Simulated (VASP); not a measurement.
# Ge: single point with r2SCAN

Ge:

```
CELL_PARAMETERS angstrom
0.00000 2.79770 2.79770
2.79770 0.00000 2.79770
2.79770 2.79770 0.00000
ATOMIC_POSITIONS crystal
Ge 0.00000 0.00000 0.00000
Ge 0.25000 0.25000 0.25000
```

```json
{"Program": "VASP 6.6.1", "Task": "single point", "Functional": "r2SCAN", "Potentials or basis": "VASP PAW PBE potentials, release 64 (Ge_d)", "Cutoff": "550 eV", "k mesh": "8 × 8 × 8", "Occupations": "gaussian, width 0.01 eV", "Spin": "no spin polarisation"}
```

```yaml
Pressure: 3.4 GPa
Band_gap_on_the_k_mesh: 0.56 eV (least direct gap 0.73 eV)
```

Levels at points of the mesh, in eV from the valence-band top:
| k point | band 10 | band 11 | band 12 | band 13 | band 14 | band 15 | band 16 | band 17 | band 18 | band 19 |
| --- | --- | --- | --- | --- | --- | --- | --- | --- | --- | --- |
| (0.00, 0.00, 0.00) | -25.24 | -13.57 | 0.00 | 0.00 | 0.00 | 0.73 | 2.72 | 2.72 | 2.72 | 7.16 |
| (0.50, 0.00, 0.00) | -25.22 | -11.29 | -8.04 | -1.54 | -1.54 | 0.56 | 4.01 | 4.01 | 7.68 | 11.45 |
| (0.50, 0.50, 0.00) | -25.20 | -9.35 | -9.35 | -3.35 | -3.35 | 0.93 | 0.93 | 10.40 | 10.40 | 12.71 |

Wall time 70 s on 1 thread of Intel Xeon 8481C (shared host), peak memory 0.18 GiB.

Caveat: the cell stands under pressure; the PAW data sets were made with another functional, which shifts forces and pressure a little. A k mesh can miss the band edges.
